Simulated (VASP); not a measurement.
Ta2N: single point with PBE0

The system is Ta2N.

```
Ta N
1.0
     3.11286    0.00000    0.00000
    -1.55643    2.69582    0.00000
     0.00000    0.00000    4.86984
Ta N
2 1
Direct
  0.33333 0.66667 0.25471
  0.66667 0.33333 0.74529
  0.00000 0.00000 0.00000
```

| Quantity | Value |
| --- | --- |
| Program | VASP 6.6.1 |
| Task | single point |
| Functional | PBE0 |
| Potentials or basis | VASP PAW PBE potentials, release 64 (Ta_pv, N) |
| Cutoff | 520 eV |
| k mesh | 5 × 5 × 3 |
| Occupations | fermi-dirac, width 0.05 eV |
| Spin | no spin polarisation |
| Dipole correction | no |
| Grid for exact exchange (PRECFOCK) | Normal |
| Further INCAR settings | ALGO = Normal; EDIFF = 1e-07; NBANDS = 20 |
| Share of exact exchange | 0.25 |

```json
{"Pressure": "-8.2 GPa", "Largest force": "0.774 eV/Å", "Band gap on the k mesh": "zero (an odd number of electrons rules out a gap without spin polarisation)"}
```

Forces in eV/Å, atoms in the order of the input:
```
Ta   0.000  0.000 -0.774
Ta   0.000  0.000  0.774
N    0.000  0.000  0.000
```

Stress tensor (GPa, compression positive):
```
-11.21   0.00   0.00
  0.00 -11.21   0.00
  0.00   0.00  -2.18
```

Levels at points of the mesh, in eV from the Fermi level:
```
           k point  band 10  band 11  band 12  band 13  band 14  band 15  band 16  band 17
(0.00, 0.00, 0.00)    -7.24    -6.19    -0.82    -0.29    -0.29     0.77     1.06     1.06
```

It took 36 min on 1 thread of Intel(R) Xeon(R) Platinum 8259CL CPU @ 2.50GHz (Skylake/Cascade Lake) (shared host), peak memory 0.18 GiB.

Caveat: the k points lie up to 0.47 Å⁻¹ apart, too coarse for converged energies and pressures of a metal; the PAW data sets were made with another functional, which shifts forces and pressure a little; spin-orbit coupling is left out, which moves the levels of the heavy elements.
